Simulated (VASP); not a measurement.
CdSe, 4 atoms in the cell. Symmetry: P6_3mc, No. 186, hexagonal system. Conventional cell: a = 4.426 Å, b = 4.426 Å, c = 7.215 Å, α = 90.00°, β = 90.00°, γ = 120.00°. Within 3.6 Å of Cd (site symmetry 3m) lie 4 Se at 2.71 Å. Within 3.6 Å of Se (site symmetry 3m) lie 4 Cd at 2.71 Å. 

| Quantity | Value |
| --- | --- |
| Program | VASP 6.6.1 |
| Task | relaxation of shape and atoms at fixed volume |
| Functional | r2SCAN |
| Potentials or basis | VASP PAW PBE potentials, release 64 (Cd, Se) |
| Cutoff | 600 eV |
| k mesh | 6 × 6 × 4 |
| Occupations | gaussian, width 0.02 eV |
| Spin | no spin polarisation |
| Dipole correction | no |
| Further INCAR settings | ALGO = Normal; EDIFF = 1e-06; IBRION = 2; EDIFFG = -0.01; NSW = 50; ISIF = 4 |

Potentials or basis: VASP PAW PBE potentials, release 64 (Cd, Se).

Command:

```sh
$ cat potpaw_PBE.64/Cd/POTCAR potpaw_PBE.64/Se/POTCAR > POTCAR
$ cp INCAR.step1 INCAR
$ mpirun -np 1 vasp_std > vasp.out
$ cp INCAR.step2 INCAR
$ mpirun -np 1 vasp_std > vasp.out
```

Hardware: 1 thread of Intel(R) Xeon(R) 6975P-C (Granite Rapids), on a shared host.

Problem. How long does it take, and how much memory?

Solution. Wall time 2.4 min on 1 thread of Intel(R) Xeon(R) 6975P-C (Granite Rapids) (shared host), peak memory 0.32 GiB. Counts: k points 21, ion steps 1.
